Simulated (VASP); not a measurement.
# Ni3Ge (P4mm) in VASP: single point with PBEsol

Aim: the single point of Ni3Ge with PBEsol.

Program: VASP 6.6.1. These are calculated values, not measurements. Logs are shortened: lines on timing, memory, paths and dates and some standing lists are left out, and cuts for length are marked.

## 1. The cell of the first run

Symmetry: P4mm, No. 99, tetragonal system. Conventional cell: a = 3.525 Å, b = 3.525 Å, c = 13.575 Å, α = 90.00°, β = 90.00°, γ = 90.00°. Ni (site symmetry 2mm) has 6 Ni at 2.49 Å and 2 Ge at 2.49 Å within 3.3 Å. Within 3.3 Å of Ni (site symmetry 2mm) lie 8 Ni at 2.49 Å and 4 Ge at 2.49 Å. Within 3.3 Å of Ni (site symmetry 2mm) lie 8 Ni at 2.49 Å and 4 Ge at 2.49 Å. Within 3.3 Å of Ni (site symmetry 4mm) lie 8 Ni at 2.49 Å and 4 Ge at 2.49 Å. Ni (site symmetry 4mm) has 4 Ni at 2.49 Å and 4 Ge at 2.49 Å within 3.3 Å. Within 3.3 Å of Ni (site symmetry 4mm) lie 8 Ni at 2.49 Å and 4 Ge at 2.49 Å. Within 3.3 Å of Ge (site symmetry 4mm) lie 8 Ni at 2.49 Å. Ge (site symmetry 4mm) has 12 Ni at 2.49 Å within 3.3 Å.

## 2. Single point, PBEsol (the distance across one plane changed)

INCAR reads:

```
  PREC = Accurate
  ENCUT = 520
  EDIFF = 1E-6
  ISMEAR = 0
  SIGMA = 0.15
  LREAL = False
  LASPH = True
  NELM = 100
  ALGO = Fast
  ISIF = 2
  LWAVE = False
  LCHARG = True
  GGA = PS
  LELF = True
  LVHAR = True
  NBANDS = 78
```

KPOINTS reads:

```
regular mesh
0
Gamma
  13 13 5
```

POSCAR reads:

```
Ni3Ge
1.0
    0.0000000000     -3.5249142746      0.0000000000
    0.0000000000      0.0000000000     -3.5249142746
   13.5747428237      0.0000000000      0.0000000000
Ni Ge
9 3
Direct
    0.0000000000      0.5000000000      0.7140845599
    0.0000000000      0.5000000000      0.1947503345
    0.0000000000      0.5000000000      0.4544174472
    0.5000000000      0.5000000000      0.5842510036
    0.5000000000      0.5000000000      0.0649167782
    0.5000000000      0.5000000000      0.3245838909
    0.5000000000      0.0000000000      0.7140845599
    0.5000000000      0.0000000000      0.1947503345
    0.5000000000      0.0000000000      0.4544174472
    1.0000000000      1.0000000000      0.0649167782
    1.0000000000      1.0000000000      0.3245838909
    1.0000000000      1.0000000000      0.5842510036
```

Potentials or basis: VASP PAW PBE potentials, release 64 (Ni, Ge_d).

The run is started by

```bash
cat potpaw_PBE.64/Ni/POTCAR potpaw_PBE.64/Ge_d/POTCAR > POTCAR
mpirun -np 1 vasp_std > vasp.out
```

OUTCAR:

```text
PREC = Accurate
   ENCUT = 520
   EDIFF = 1E-6
   ISMEAR = 0
   LREAL = False
   LASPH = True
   NELM = 100
   ISIF = 2
   GGA = PS

 ion  position               nearest neighbor table
   1  0.000  0.500  0.714-   4 2.49  12 2.49  12 2.49   4 2.49   7 2.49   7 2.49   7 2.49   7 2.49

   2  0.000  0.500  0.195-   5 2.49  10 2.49  10 2.49   5 2.49   8 2.49   8 2.49   8 2.49   8 2.49
                             6 2.49   6 2.49  11 2.49  11 2.49
   3  0.000  0.500  0.454-   6 2.49  11 2.49  11 2.49   6 2.49   9 2.49   9 2.49   9 2.49   9 2.49
                             4 2.49   4 2.49  12 2.49  12 2.49
   4  0.500  0.500  0.584-   1 2.49   7 2.49   7 2.49   1 2.49  12 2.49  12 2.49  12 2.49  12 2.49
                             9 2.49   3 2.49   9 2.49   3 2.49
   5  0.500  0.500  0.065-   2 2.49   8 2.49   8 2.49   2 2.49  10 2.49  10 2.49  10 2.49  10 2.49
[... 11 lines left out ...]
  11  0.000  0.000  0.325-   3 2.49   9 2.49   3 2.49   9 2.49   6 2.49   6 2.49   6 2.49   6 2.49
                             2 2.49   8 2.49   8 2.49   2 2.49
  12  0.000  0.000  0.584-   1 2.49   7 2.49   1 2.49   7 2.49   4 2.49   4 2.49   4 2.49   4 2.49
                             3 2.49   3 2.49   9 2.49   9 2.49

  LATTYP: Found a simple tetragonal cell.
 ALAT       =     3.5249142746
 C/A-ratio  =     3.8510845275

  Lattice vectors:

 A1 = (   0.0000000000,  -3.5249142746,   0.0000000000)
 A2 = (   0.0000000000,   0.0000000000,  -3.5249142746)
 A3 = (  13.5747428237,   0.0000000000,   0.0000000000)

Analysis of symmetry for initial positions (statically):
=====================================================================
 Subroutine PRICEL returns:
 Original cell was already a primitive cell.

 Routine SETGRP: Setting up the symmetry group for a
 simple tetragonal supercell.

 Subroutine GETGRP returns: Found  8 space group operations
 (whereof  8 operations were pure point group operations)
 out of a pool of 16 trial point group operations.

The static configuration has the point symmetry C_4v.

Analysis of symmetry for dynamics (positions and initial velocities):
=====================================================================
 Subroutine PRICEL returns:
 Original cell was already a primitive cell.

 Routine SETGRP: Setting up the symmetry group for a
 simple tetragonal supercell.

 Subroutine GETGRP returns: Found  8 space group operations
 (whereof  8 operations were pure point group operations)
 out of a pool of 16 trial point group operations.

The dynamic configuration has the point symmetry C_4v.

 Subroutine INISYM returns: Found  8 space group operations
 (whereof  8 operations are pure point group operations),
 and found     1 'primitive' translations

----------------------------------------------------------------------------------------

                                     Primitive cell

  volume of cell :     168.6665

  direct lattice vectors                    reciprocal lattice vectors
     0.000000000 -3.524914275  0.000000000     0.000000000 -0.283694843  0.000000000
     0.000000000  0.000000000 -3.524914275     0.000000000  0.000000000 -0.283694843
    13.574742824  0.000000000  0.000000000     0.073666221  0.000000000  0.000000000

  length of vectors
     3.524914275  3.524914275 13.574742824     0.283694843  0.283694843  0.073666221

  position of ions in fractional coordinates (direct lattice)
     0.000000000  0.500000000  0.714084560
     0.000000000  0.500000000  0.194750335
     0.000000000  0.500000000  0.454417447
     0.500000000  0.500000000  0.584251004
     0.500000000  0.500000000  0.064916778
     0.500000000  0.500000000  0.324583891
     0.500000000  0.000000000  0.714084560
     0.500000000  0.000000000  0.194750335
     0.500000000  0.000000000  0.454417447
     0.000000000  0.000000000  0.064916778
     0.000000000  0.000000000  0.324583891
     0.000000000  0.000000000  0.584251004

  ion indices of the primitive-cell ions
   primitive index   ion index
                 1           1
                 2           2
                 3           3
                 4           4
                 5           5
                 6           6
                 7           7
                 8           8
                 9           9
                10          10
                11          11
                12          12

----------------------------------------------------------------------------------------

 KPOINTS: regular mesh

Automatic generation of k-mesh.
 Grid dimensions read from file:
 generate k-points for:   13   13    5

 Generating k-lattice:

  Cartesian coordinates                     Fractional coordinates (reciprocal lattice)
     0.000000000 -0.021822680  0.000000000     0.076923077  0.000000000  0.000000000
     0.000000000  0.000000000 -0.021822680     0.000000000  0.076923077  0.000000000
     0.014733244  0.000000000  0.000000000     0.000000000  0.000000000  0.200000000

  Length of vectors
     0.021822680  0.021822680  0.014733244

  Shift w.r.t. Gamma in fractional coordinates (k-lattice)
     0.000000000  0.000000000  0.000000000

 Subroutine IBZKPT returns following result:
 ===========================================

 Found     84 irreducible k-points:

 Following reciprocal coordinates:
            Coordinates               Weight
  0.000000  0.000000  0.000000      1.000000
  0.076923  0.000000  0.000000      4.000000
  0.153846  0.000000  0.000000      4.000000
  0.230769  0.000000  0.000000      4.000000
  0.307692  0.000000  0.000000      4.000000
  0.384615  0.000000  0.000000      4.000000
[... 16 lines left out ...]
  0.307692  0.307692  0.000000      4.000000
  0.384615  0.307692  0.000000      8.000000
 [... further k-points ...]
   k-points           NKPTS =     84   k-points in BZ     NKDIM =     84   number of bands    NBANDS=     78
   number of dos      NEDOS =    301   number of ions     NIONS =     12
   total plane-waves  NPLWV =  84672
   dimension x,y,z NGX =    28 NGY =   28 NGZ =  108
   dimension x,y,z NGXF=    56 NGYF=   56 NGZF=  216
   ions per type =               9   3
   NGX,Y,Z   is equivalent  to a cutoff of  13.21, 13.21, 13.23 a.u.
   NGXF,Y,Z  is equivalent  to a cutoff of  26.41, 26.41, 26.45 a.u.
 SYSTEM =  unknown system
   PREC   = accura    normal or accurate (medium, high low for compatibility)
   ISTART =      0    job   : 0-new  1-cont  2-samecut
   ICHARG =      2    charge: 1-file 2-atom 10-const
   ISPIN  =      1    spin polarized calculation?
   LNONCOLLINEAR =      F non collinear calculations
   LSORBIT =      F    spin-orbit coupling
   LASPH  =      T    aspherical Exc in radial PAW
   ENCUT  =  520.0 eV  38.22 Ry    6.18 a.u.   6.55  6.55 25.24*2*pi/ulx,y,z
   NELM   =    100;   NELMIN=  2; NELMDL= -5     # of ELM steps
   EDIFF  = 0.1E-05   stopping-criterion for ELM
   LREAL  =      F    real-space projection
   EDIFFG = 0.1E-04   stopping-criterion for IOM
   NSW    =      0    number of steps for IOM
   IBRION =     -1    ionic relax: 0-MD 1-quasi-New 2-CG
   NFREE  =      0    steps in history (QN), initial steepest desc. (CG)
   ISIF   =      2    stress and relaxation
   ISYM   =      2    0-nonsym 1-usesym 2-fastsym
   POTIM  = 0.5000    time-step for ionic-motion
   TEBEG  =    0.0;   TEEND  =   0.0 temperature during run
   PSTRESS=    0.0 pullay stress
   NELECT =     132.0000    total number of electrons
   NUPDOWN=      -1.0000    fix difference up-down
   EMIN   =  10.00;   EMAX   =-10.00  energy-range for DOS
   EFERMI =   0.00;   METHOD = LEGACY
   ISMEAR =     0;   SIGMA  =   0.15  broadening in eV -4-tet -1-fermi 0-gaus
   EFERMI_NEDOS =   21; number of points for ismear=-14 and -15
   IALGO  =     68    algorithm
   IMIX   =      4    mixing-type and parameters
     AMIX     =   0.40;   BMIX     =  1.00
     AMIX_MAG =   1.60;   BMIX_MAG =  1.00
  volume/ion in A,a.u.               =      14.06        94.85
  Fermi-wavevector in a.u.,A,eV,Ry     =   1.508655  2.850944 30.967398  2.276040
  Thomas-Fermi vector in A             =   2.619080
   LORBIT       =      0    0 simple, 1 ext, 2 COOP (PROOUT), +10 PAW based schemes
   GGA     = PS    functional components
   LHFCALC =     F    Hartree Fock is set to
   AEXX    =    0.0000 exact exchange contribution
   IVDW    =     0    specifies the selected vdW correction
   LEPSILON=     F    determine dielectric tensor
   LRPA    =     F    only Hartree local field effects (RPA)
 non-spin polarized calculation
 RMM-DIIS sequential band-by-band and
 Gauss-broadening in eV      SIGMA  =   0.15
  energy-cutoff  :      520.00
  volume of cell :      168.67
 maximum number of plane-waves:      4587
 NGX is ok and might be reduce to    28

 number of electron     131.9999919 magnetization

 Free energy of the ion-electron system (eV)
  ---------------------------------------------------
  ext. energy  EPLUGINS =         0.00000000
  ---------------------------------------------------
  free energy    TOTEN  =       -70.47464812 eV

  energy without entropy =      -70.33461105  energy(sigma->0) =      -70.40462958

 E-fermi :   7.0429     XC(G=0): -11.7045

 val. band max:        7.0372612856   @ k =   0.2308   0.0000   0.0000
 cond. band min:       7.0476944582   @ k =   0.3077   0.0000   0.4000
 fundamental gap:      0.0104331726
 Fermi energy:         7.0428807349

 k-point     1 :       0.0000    0.0000    0.0000
  band No.  band energies     occupation
      1     -17.6185      2.00000
      2     -17.6086      2.00000
      3     -17.6071      2.00000
      4     -17.6071      2.00000
      5     -17.6052      2.00000
      6     -17.4927      2.00000
[... 1933 lines left out ...]
     77      11.0505      0.00000
     78      11.6864      0.00000

 [... further k-points ...]
[... 5 lines left out ...]
  --------------------------------------------------------------------------------------
  -------------------------------------------------------------------------------------
  Total       -2.8764880     -4.2554407     -4.2554407      0.0000000      0.0000000      0.0000000
  in kB      -27.3240090    -40.4228003    -40.4228003      0.0000000      0.0000000      0.0000000
  external PRESSURE =     -36.0565365 kB  Pullay stress =       0.0000000 kB

 VOLUME and BASIS-vectors are now :
 -----------------------------------------------------------------------------
  energy-cutoff  :      520.00
  volume of cell :      168.67
      direct lattice vectors                 reciprocal lattice vectors
     0.000000000 -3.524914275  0.000000000     0.000000000 -0.283694843  0.000000000
     0.000000000  0.000000000 -3.524914275     0.000000000  0.000000000 -0.283694843
    13.574742824  0.000000000  0.000000000     0.073666221  0.000000000  0.000000000

 POSITION                                       TOTAL-FORCE (eV/Angst)
 -----------------------------------------------------------------------------------
      9.69351      0.00000     -1.76246        -0.400532     -0.000000      0.000000
      2.64369      0.00000     -1.76246        -0.208955     -0.000000     -0.000000
      6.16860      0.00000     -1.76246        -0.006721     -0.000000      0.000000
      7.93106     -1.76246     -1.76246         0.311777     -0.000000     -0.000000
      0.88123     -1.76246     -1.76246         0.029028     -0.000000     -0.000000
      4.40614     -1.76246     -1.76246        -0.158764     -0.000000      0.000000
      9.69351     -1.76246      0.00000        -0.400532      0.000000     -0.000000
      2.64369     -1.76246      0.00000        -0.208955     -0.000000     -0.000000
      6.16860     -1.76246      0.00000        -0.006721     -0.000000     -0.000000
      0.88123      0.00000      0.00000         0.170200     -0.000000     -0.000000
      4.40614      0.00000      0.00000         0.257783     -0.000000     -0.000000
      7.93106      0.00000      0.00000         0.622392     -0.000000     -0.000000
 -----------------------------------------------------------------------------------
    total drift:                                0.001072     -0.000000     -0.000000

  FREE ENERGIE OF THE ION-ELECTRON SYSTEM (eV)
  ---------------------------------------------------
  free  energy   TOTEN  =       -70.4746481203 eV

  energy  without entropy=      -70.3346110483  energy(sigma->0) =      -70.40462958
```

Run time: 62 min. Hardware: 1 thread of Oxide Virtual Turin-like, shared host; peak memory 0.8 GiB.

Results:

```yaml
Free_energy: -70.4746 eV
Pressure: -3.6 GPa
Largest_force: 0.622 eV/Å
Band_gap_on_the_k_mesh: zero (bands 66 and 67 overlap by 0.26 eV)
```

Forces on the atoms (eV/Å):
```
Ni  -0.401  0.000  0.000
Ni  -0.209  0.000  0.000
Ni  -0.007  0.000  0.000
Ni   0.312  0.000  0.000
Ni   0.029  0.000  0.000
Ni  -0.159  0.000  0.000
Ni  -0.401  0.000  0.000
Ni  -0.209  0.000  0.000
Ni  -0.007  0.000  0.000
Ge   0.170  0.000  0.000
Ge   0.258  0.000  0.000
Ge   0.622  0.000  0.000
```

Caveat: the cell differs from its parent crystal (the distance across one plane changed); the cell stands under tension; the PAW data sets were made with another functional, which shifts forces and pressure a little. Spin polarisation is off, so any magnetic state and its effect on volume and gap are missing.
